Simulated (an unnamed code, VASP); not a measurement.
# Two plane-wave programs on TiGeSe4

```
CELL_PARAMETERS angstrom
4.98393 0.00000 0.00000
-2.49197 4.31621 0.00000
0.00000 0.00000 5.60152
ATOMIC_POSITIONS crystal
Ti 0.00000 0.00000 0.50000
Ge 0.00000 0.00000 0.00000
Se 0.33333 0.66667 0.73521
Se 0.33333 0.66667 0.26479
Se 0.66667 0.33333 0.73521
Se 0.66667 0.33333 0.26479
```

Change from the starting cell: species swapped into the TiNbB4 type (P6/mmm, No. 191).

Alike in both runs: functional PBE; k mesh 12 × 12 × 8; occupations gaussian, width 0.1 eV; no spin polarisation.

The unnamed code relaxed the structure, and its values are those at the end. VASP's run is a single point on that final structure, the one shown.

|  | VASP | unnamed code |
| --- | --- | --- |
| version | VASP 6.6.1 | unnamed code |
| potentials or method | VASP PAW PBE potentials, release 64 (Ti_sv, Ge_d, Se) | scalar-relativistic, plane waves, PAW |
| plane-wave cutoff (eV) | 520 | 420 |
| valence electrons in the cell | 50 | 90 |

```csv
,VASP,unnamed code,unnamed code less VASP
gap on the k mesh at the Fermi level (eV),none,none,-
pressure (GPa),0.1,0.0,-0.07
rms of the force components (eV/Å),0.005,0.002,-0.0031
```

A gap of «none» marks a metal or a gap that the smearing closes. VASP's potentials hold 50 valence electrons a cell and the unnamed code's 90, so a difference there can come from the potentials and not from the codes.

Cost of the runs:

- unnamed code: 62 s of wall time on 1 thread of an Intel Xeon 6975P-C (Granite Rapids), started by `dft run input.yaml --threads 1 --pin off --max-ram 2560MiB --backend cpu --events-out ev --progress --plain --runs-dir out`.

Each time is that of a single run on a host shared with other jobs, which can slow it. The unnamed code's time covers its whole relaxation, of 4 steps. The unnamed code was a development build. These times show the scale of the cost.
